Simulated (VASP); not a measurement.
# BaTiO3 (Cm) in VASP: single point with LDA

Aim: the single point of BaTiO3 with LDA.

Everything below comes from runs of VASP 6.6.1. Logs are shortened: lines on timing, memory, paths and dates and some standing lists are left out, and cuts for length are marked.

## Step 1: The cell of the first run

Symmetry: Cm, No. 8, monoclinic system. Conventional cell: a = 5.583 Å, b = 5.576 Å, c = 17.835 Å, α = 90.00°, β = 90.07°, γ = 90.00°. Within 3.6 Å of Ba (site symmetry m) lie 8 O at 2.74 to 2.84 Å and 4 Ti at 3.36 to 3.44 Å. Ba (site symmetry m) has 12 O at 2.74 to 2.84 Å and 8 Ti at 3.36 to 3.48 Å within 3.6 Å. Ba (site symmetry m) has 12 O at 2.74 to 2.84 Å and 8 Ti at 3.36 to 3.48 Å within 3.6 Å. Within 2.5 Å of Ti (site symmetry m) lie 5 O at 1.89 to 2.06 Å. Ti (site symmetry m) has 6 O at 1.89 to 2.06 Å within 2.5 Å. Ti (site symmetry m) has 6 O at 1.89 to 2.06 Å within 2.5 Å. Within 2.5 Å of O (site symmetry 1) lie 2 Ti at 1.89 to 2.06 Å. Within 2.5 Å of O (site symmetry 1) lie 2 Ti at 1.89 to 2.06 Å.

## Step 2: Single point, LDA (the distance across one plane changed)

INCAR reads:

```
PREC = Accurate
ENCUT = 600
EDIFF = 1E-6
ISMEAR = 0
SIGMA = 0.05
LREAL = False
LASPH = True
NELM = 120
ALGO = Normal
ISIF = 2
LWAVE = False
LCHARG = False
GGA = CA
NBANDS = 73
GGA_COMPAT = False
```

KPOINTS reads:

```
regular mesh
0
Gamma
  7 7 3
```

POSCAR reads:

```
BaTiO3
1.0
    2.7879170996     -1.6096046879     -2.2805008955
    0.0000000000      3.2192093758     -2.2805008955
   12.6089817305      7.2797989964     10.3013713893
Ba Ti O
3 3 9
Direct
    0.9983460818      0.9983460818      0.6093238162
    0.9991677242      0.9991677242      0.1669308467
    0.9987569030      0.9987569030      0.3881273315
    0.4905535406      0.4905535406      0.0582826665
    0.4901427194      0.4901427194      0.2794791512
    0.4897318982      0.4897318982      0.5006756359
    0.5088667655      0.0131247438      0.0542335090
    0.5084559443      0.0127139226      0.2754299937
    0.5080451232      0.0123031015      0.4966264784
    0.0131247438      0.5088667655      0.0542335090
    0.0127139226      0.5084559443      0.2754299937
    0.0123031015      0.5080451232      0.4966264784
    0.5086631042      0.5086631042      0.1638899015
    0.5082522830      0.5082522830      0.3850863862
    0.5078414618      0.5078414618      0.6062828710
```

Potentials or basis: VASP PAW LDA potentials, release 64 (Ba_sv, Ti_sv, O).

The run is started by

```bash
cat potpaw_LDA.64/Ba_sv/POTCAR potpaw_LDA.64/Ti_sv/POTCAR potpaw_LDA.64/O/POTCAR > POTCAR
mpirun -np 1 vasp_std > vasp.out
```

OUTCAR:

```text
PREC = Accurate
   ENCUT = 600
   EDIFF = 1E-6
   ISMEAR = 0
   LREAL = False
   LASPH = True
   NELM = 120
   ISIF = 2
   GGA = CA

 ion  position               nearest neighbor table
   1  0.998  0.998  0.609-  15 2.74  15 2.79  15 2.79  12 2.79   9 2.79  15 2.84  12 2.84   9 2.84
                             6 3.36   6 3.40   6 3.40   6 3.44   3 3.95
   2  0.999  0.999  0.167-  13 2.74  11 2.74   8 2.74  10 2.79   7 2.79  13 2.79  13 2.79  11 2.79
                             8 2.79  10 2.84   7 2.84  13 2.84   4 3.36   4 3.40   4 3.40   5 3.40
   3  0.999  0.999  0.388-  12 2.74   9 2.74  14 2.74  12 2.79   9 2.79  14 2.79  14 2.79  11 2.79
                             8 2.79  14 2.84  11 2.84   8 2.84   5 3.36   6 3.40   5 3.40   5 3.40
   4  0.491  0.491  0.058-  13 1.89   7 1.89  10 1.89   7 2.06  10 2.06   2 3.36   2 3.40   2 3.40
                             2 3.44
   5  0.490  0.490  0.279-  14 1.89   8 1.89  11 1.89   8 2.06  11 2.06  13 2.06   3 3.36   2 3.40
                             3 3.40   3 3.40   2 3.44   2 3.44   3 3.44   2 3.48
   6  0.490  0.490  0.501-   9 1.89  12 1.89  15 1.89  14 2.06   9 2.06  12 2.06   1 3.36   3 3.40
                             1 3.40   1 3.40   3 3.44   3 3.44   1 3.44   3 3.48
   7  0.509  0.013  0.054-   4 1.89   4 2.06   2 2.79   2 2.84
   8  0.508  0.013  0.275-   5 1.89   5 2.06   2 2.74   2 2.79   3 2.79   3 2.84
   9  0.508  0.012  0.497-   6 1.89   6 2.06   3 2.74   3 2.79   1 2.79   1 2.84
  10  0.013  0.509  0.054-   4 1.89   4 2.06   2 2.79   2 2.84
  11  0.013  0.508  0.275-   5 1.89   5 2.06   2 2.74   2 2.79   3 2.79   3 2.84
  12  0.012  0.508  0.497-   6 1.89   6 2.06   3 2.74   3 2.79   1 2.79   1 2.84
  13  0.509  0.509  0.164-   4 1.89   5 2.06   2 2.74   2 2.79   2 2.79   2 2.84
  14  0.508  0.508  0.385-   5 1.89   6 2.06   3 2.74   3 2.79   3 2.79   3 2.84
  15  0.508  0.508  0.606-   6 1.89   1 2.74   1 2.79   1 2.79   1 2.84

  LATTYP: Found a base centered monoclinic cell.
 ALAT       =     5.5826558503
 B/A-ratio  =     0.9987780635
 C/A-ratio  =     3.1947808924
 COS(beta)  =    -0.0011467359

  Lattice vectors:

 A1 = (   2.7879170996,  -1.6096046879,  -2.2805008955)
 A2 = (   0.0000000000,   3.2192093758,  -2.2805008955)
 A3 = (  12.6089817305,   7.2797989964,  10.3013713893)

Analysis of symmetry for initial positions (statically):
=====================================================================
 Subroutine PRICEL returns:
 Original cell was already a primitive cell.

 Routine SETGRP: Setting up the symmetry group for a
 base centered monoclinic supercell.

 Subroutine GETGRP returns: Found  2 space group operations
 (whereof  2 operations were pure point group operations)
 out of a pool of  4 trial point group operations.

[... 162 lines left out ...]
  Fermi-wavevector in a.u.,A,eV,Ry     =   1.237849  2.339196 20.847813  1.532271
  Thomas-Fermi vector in A             =   2.372399
   LORBIT       =      0    0 simple, 1 ext, 2 COOP (PROOUT), +10 PAW based schemes
   GGA     = CA    functional components
   LHFCALC =     F    Hartree Fock is set to
   AEXX    =    0.0000 exact exchange contribution
   IVDW    =     0    specifies the selected vdW correction
   LEPSILON=     F    determine dielectric tensor
   LRPA    =     F    only Hartree local field effects (RPA)
 non-spin polarized calculation
 Gauss-broadening in eV      SIGMA  =   0.05
  energy-cutoff  :      600.00
  volume of cell :      277.59
 maximum number of plane-waves:      9294
   NGX = 15   NGY = 15   NGZ = 71

 number of electron     120.0000032 magnetization

 Free energy of the ion-electron system (eV)
  ---------------------------------------------------
  ext. energy  EPLUGINS =         0.00000000
  ---------------------------------------------------
  free energy    TOTEN  =      -130.01934987 eV

  energy without entropy =     -130.01799998  energy(sigma->0) =     -130.01867493

 E-fermi :   2.5525     XC(G=0):  -8.7487

 val. band max:        2.5023860709   @ k =  -0.4286   0.4286   0.3333
 cond. band min:       2.5699501655   @ k =   0.0000  -0.0000   0.3333
 fundamental gap:      0.0675640946
 Fermi energy:         2.5525305040

 k-point     1 :       0.0000    0.0000    0.0000
  band No.  band energies     occupation
      1     -55.0669      2.00000
      2     -54.4852      2.00000
      3     -53.7854      2.00000
      4     -31.7599      2.00000
      5     -31.7528      2.00000
      6     -31.7297      2.00000
[... 1789 lines left out ...]
     71       5.0244      0.00000
     72       5.6012      0.00000

 [... further k-points ...]

 [bands above 72 left out]

------------------------ aborting loop because EDIFF is reached ----------------------------------------

  FORCE on cell =-STRESS in cart. coord.  units (eV):
  Direction    XX          YY          ZZ          XY          YZ          ZX
  --------------------------------------------------------------------------------------
  -------------------------------------------------------------------------------------
  Total       -2.7028877     -3.3533233     -2.7375982      0.5632937      0.5660872      0.9804916
  in kB      -15.6004174    -19.3545752    -15.8007581      3.2511960      3.2673189      5.6591617
  external PRESSURE =     -16.9185836 kB  Pullay stress =       0.0000000 kB

 VOLUME and BASIS-vectors are now :
 -----------------------------------------------------------------------------
  energy-cutoff  :      600.00
  volume of cell :      277.59
      direct lattice vectors                 reciprocal lattice vectors
     2.787917100 -1.609604688 -2.280500895     0.179271683 -0.103587631 -0.146226767
     0.000000000  3.219209376 -2.280500895    -0.000073679  0.207047647 -0.146226767
    12.608981731  7.279798996 10.301371389     0.039670564  0.022903811  0.032331564

 POSITION                                       TOTAL-FORCE (eV/Angst)
 -----------------------------------------------------------------------------------
     10.46626      6.04270      1.72341        -0.412282     -0.238031     -0.304113
      4.89042      2.82349     -2.83759        -0.848138     -0.489673     -0.733887
      7.67834      4.43309     -0.55709        -0.434574     -0.250902     -0.384414
      2.10251      1.21388     -1.63702         0.843951      0.487255      0.990525
      4.89042      2.82349      0.64348        -0.750638     -0.433381     -0.652050
      7.67834      4.43309      2.92398        -0.091328     -0.052728     -0.407095
      2.10251     -0.38201     -0.63172        -0.156949      0.042280     -0.298634
      4.89042      1.22759      1.64878         0.292552      0.146991      0.271800
      7.67834      2.83720      3.92928         0.387294      0.066775      0.437180
      0.72042      2.01183     -0.63172        -0.041859     -0.157062     -0.298634
      3.50834      3.62144      1.64878         0.273574      0.179862      0.271800
      6.29625      5.23104      3.92928         0.251476      0.302019      0.437180
      3.48460      2.01183     -0.63172         0.035716      0.020621      0.181273
      6.27251      3.62144      1.64878         0.543601      0.313848      0.445747
      9.06043      5.23104      3.92928         0.107604      0.062125      0.043321
 -----------------------------------------------------------------------------------
    total drift:                                0.000741      0.000428      0.002090

  FREE ENERGIE OF THE ION-ELECTRON SYSTEM (eV)
  ---------------------------------------------------
  free  energy   TOTEN  =      -130.0193498724 eV

  energy  without entropy=     -130.0179999829  energy(sigma->0) =     -130.01867493
```

OSZICAR:

```text
N       E                     dE             d eps       ncg     rms          rms(c)
DAV:   1     0.161339036087E+04    0.16134E+04   -0.64888E+04  6664   0.185E+03
DAV:   2     0.825871358893E+02   -0.15308E+04   -0.14726E+04  7828   0.502E+02
DAV:   3    -0.145142719438E+03   -0.22773E+03   -0.22583E+03  8622   0.195E+02
[... 16 lines left out ...]
DAV:  20    -0.130019305685E+03   -0.10547E-03   -0.26426E-05  7720   0.214E-02    0.646E-03
DAV:  21    -0.130019339201E+03   -0.33515E-04   -0.94514E-06  7256   0.124E-02    0.532E-03
DAV:  22    -0.130019346686E+03   -0.74853E-05   -0.28923E-06  5808   0.844E-03    0.254E-03
DAV:  23    -0.130019349312E+03   -0.26258E-05   -0.11471E-06  4800   0.577E-03    0.203E-03
DAV:  24    -0.130019349872E+03   -0.56062E-06   -0.62591E-07  4816   0.334E-03
   1 F= -.13001935E+03 E0= -.13001867E+03  d E =-.134989E-02
```

stdout:

```text
POSCAR found type information on POSCAR BaTiO
 POSCAR found :  3 types and      15 ions
 scaLAPACK will be used
 LDA part: xc-table for (Slater(with rela. corr.)+CA(PZ))
 , standard interpolation
 POSCAR, INCAR and KPOINTS ok, starting setup
 FFT: planning ... GRIDC
 FFT: planning ... GRID_SOFT
 FFT: planning ... GRID
 WAVECAR not read
 entering main loop
```

It took 49 min on 1 thread of Oxide Virtual Turin-like, shared host; peak memory 0.85 GiB.

Results:

```
Free energy            : -130.0193 eV
Pressure               : -1.7 GPa
Largest force          : 1.390 eV/Å
Band gap on the k mesh : 0.07 eV (least direct gap 0.79 eV)
```

Forces in eV/Å, atoms in the order of the input:
```
Ba  -0.412 -0.238 -0.304
Ba  -0.848 -0.490 -0.734
Ba  -0.435 -0.251 -0.384
Ti   0.844  0.487  0.991
Ti  -0.751 -0.433 -0.652
Ti  -0.091 -0.053 -0.407
O   -0.157  0.042 -0.299
O    0.293  0.147  0.272
O    0.387  0.067  0.437
O   -0.042 -0.157 -0.299
O    0.274  0.180  0.272
O    0.251  0.302  0.437
O    0.036  0.021  0.181
O    0.544  0.314  0.446
O    0.108  0.062  0.043
```

Caveat: the cell differs from its parent crystal (the distance across one plane changed); spin-orbit coupling is left out, which moves the levels of the heavy elements; forces of over 1 eV/Å act on the atoms, so gaps and moduli don't describe the material at rest. A k mesh can miss the band edges.
